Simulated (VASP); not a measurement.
Here is a VASP 6.6.1 calculation.

The input INCAR:

```
SYSTEM = PdPtSe4
ALGO = Normal
EDIFF = 1E-7
EDIFFG = -0.001
ENCUT = 500
GGA = PE
GGA_COMPAT = .False.
IBRION = 2
ISIF = 3
ISMEAR = -1
LASPH = .True.
LCHARG = .False.
LREAL = .False.
LWAVE = .False.
NELM = 120
NELMIN = 4
NSW = 80
PREC = Accurate
SIGMA = 0.15
```

Contents of KPOINTS:

```
k-points
0
Gamma
  12 12 4
  0 0 0
```

File POSCAR:

```
PdPtSe4
1.0
    3.7932062856      0.0000000000      0.0000000000
   -1.8966031428      3.2850130051      0.0000000000
    0.0000000000      0.0000000000     10.3054043087
Pd Pt Se
1 1 4
Direct
    0.0000000000      0.0000000000      0.5000000000
    0.0000000000      0.0000000000      0.0000000000
    0.3333333333      0.6666666667      0.1251767444
    0.3333333333      0.6666666667      0.6246967488
    0.6666666667      0.3333333333      0.3753032512
    0.6666666667      0.3333333333      0.8748232556
```

Potentials or basis: VASP PAW PBE potentials, release 64 (Pd, Pt, Se).

Command:

```sh
$ cat potpaw_PBE.64/Pd/POTCAR potpaw_PBE.64/Pt/POTCAR potpaw_PBE.64/Se/POTCAR > POTCAR
$ mpirun -np 1 vasp_std > vasp.out
```

Task: Predict the space group after relaxing (to 0.1 Å).

Result: P-3m1 (No. 164).

Task: What does it give for the relaxed volume?

Result: 21.20 Å³/atom.

Final structure:
```xyz
6
Lattice="3.7962 0.0000 0.0000 -1.8981 3.2876 0.0000 0.0000 0.0000 10.1927" Properties=species:S:1:pos:R:3 pbc="T T T"
Pd    0.0000    0.0000    5.0963
Pt    0.0000    0.0000    0.0000
Se    0.0000    2.1917    1.2909
Se    0.0000    2.1917    6.3836
Se    1.8981    1.0959    3.8090
Se    1.8981    1.0959    8.9017
```

Timing: the PBE cell relaxation behind this (6 atoms in its input) needed 37 min (wall time) on one MPI rank of virtual AMD Turin. The host was shared with other jobs.
